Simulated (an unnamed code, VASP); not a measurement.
## One calculation of Nb3ReTe, two programs

```
Nb Re Te
1.0
     3.78329    0.00000    0.00000
     0.00000    3.78329    0.00000
     0.00000    0.00000    7.60610
Nb Re Te
3 1 1
Cartesian
  1.8916 0.0000 4.4298
  0.0000 1.8916 4.4298
  1.8916 1.8916 6.9616
  0.0000 0.0000 6.6081
  1.8916 1.8916 2.2742
```

Alike in both runs: functional PBE; k mesh 10 × 10 × 6; occupations gaussian, width 0.1 eV; no spin polarisation.

The unnamed code relaxed the structure, and its values are those at the end. VASP's run is a single point on that final structure, the one shown.

```csv
,VASP,unnamed code
version,VASP 6.6.1,unnamed code
potentials or method,"VASP PAW PBE potentials, release 64 (Nb_sv, Re, Te)","scalar-relativistic, plane waves, PAW"
plane-wave cutoff (eV),590,420
valence electrons in the cell,52,70
```

```csv
,VASP,unnamed code,unnamed code less VASP
gap on the k mesh at the Fermi level (eV),none,none,-
pressure (GPa),-0.2,0.0,+0.21
rms of the force components (eV/Å),0.007,0.001,-0.0061
```

A gap of «none» marks a metal or a gap that the smearing closes. The functional is the same, so the differences come from potentials, cutoffs and numerics. VASP's potentials hold 52 valence electrons a cell and the unnamed code's 70, so a difference there can come from the potentials and not from the codes.

Spin-orbit coupling is off throughout.

Time and hardware:

|  | unnamed code | VASP |
| --- | --- | --- |
| wall time | 213 s | not given |
| run on | 1 thread | 4 cores (one MPI rank each) |
| processor | Intel Xeon at 2.7 GHz | Intel Xeon Platinum 8488C (Sapphire Rapids) |
| launch command | `dft run input.yaml --threads 1 --pin off --max-ram 2560MiB --backend cpu --events-out ev --progress --plain --runs-dir out` | `mpirun -np 4 vasp_std > vasp.out` |

Each time is that of a single run on a host shared with other jobs, which can slow it. The unnamed code's time covers its whole relaxation, of 6 steps. The unnamed code was a development build. These times show the scale of the cost.
